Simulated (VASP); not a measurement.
A run of VASP 6.6.1 is set up as follows.

File INCAR:

```
SYSTEM = Hf
ALGO = Normal ; EDIFF = 1E-8
ENCUT = 400 ; GGA = PS
GGA_COMPAT = .False. ; ISIF = 2
ISMEAR = -1 ; LASPH = .True.
LCHARG = .False. ; LEFG = .True.
LREAL = .False. ; LWAVE = .False.
NBANDS = 17 ; NELM = 120
PREC = Accurate ; SIGMA = 0.05
```

The input KPOINTS:

```
k-points
0
Gamma
  13 13 7
  0 0 0
```

Contents of POSCAR:

```
Hf
1.0
    3.1966985242      0.0000000000      0.0000000000
   -1.5983492621      2.7684221302      0.0000000000
    0.0000000000      0.0000000000      5.1083780000
Hf
2
Direct
    0.3333333333      0.6666666667      0.2500000000
    0.6666666667      0.3333333333      0.7500000000
```

Potentials or basis: VASP PAW PBE potentials, release 64 (Hf_pv).

Command:

```sh
$ cat potpaw_PBE.64/Hf_pv/POTCAR > POTCAR
$ mpirun -np 1 vasp_std > vasp.out
```

Problem. Predict the pressure.

Solution. -5.2 GPa.

Problem. What does it give for the band gap on the k mesh?

Solution. Zero (bands 10 and 11 overlap by 1.57 eV).

Stress tensor (GPa, compression positive):
```
-4.69  0.00  0.00
 0.00 -4.69  0.00
 0.00  0.00 -6.21
```

Caveat: the cell differs from its parent crystal (zz strain of +1 %); the cell stands under tension; without QUAD_EFG the Cq values of the log hold for a quadrupole moment of 1 mb, not for the nuclei; the PAW data sets were made with another functional, which shifts forces and pressure a little; spin-orbit coupling is left out, which moves the levels of the heavy elements.

Timing: the VASP run behind this (2 atoms in its input) took 26 s of wall time on one MPI rank of Intel Xeon 8481C. The host was shared, so the time is rough.
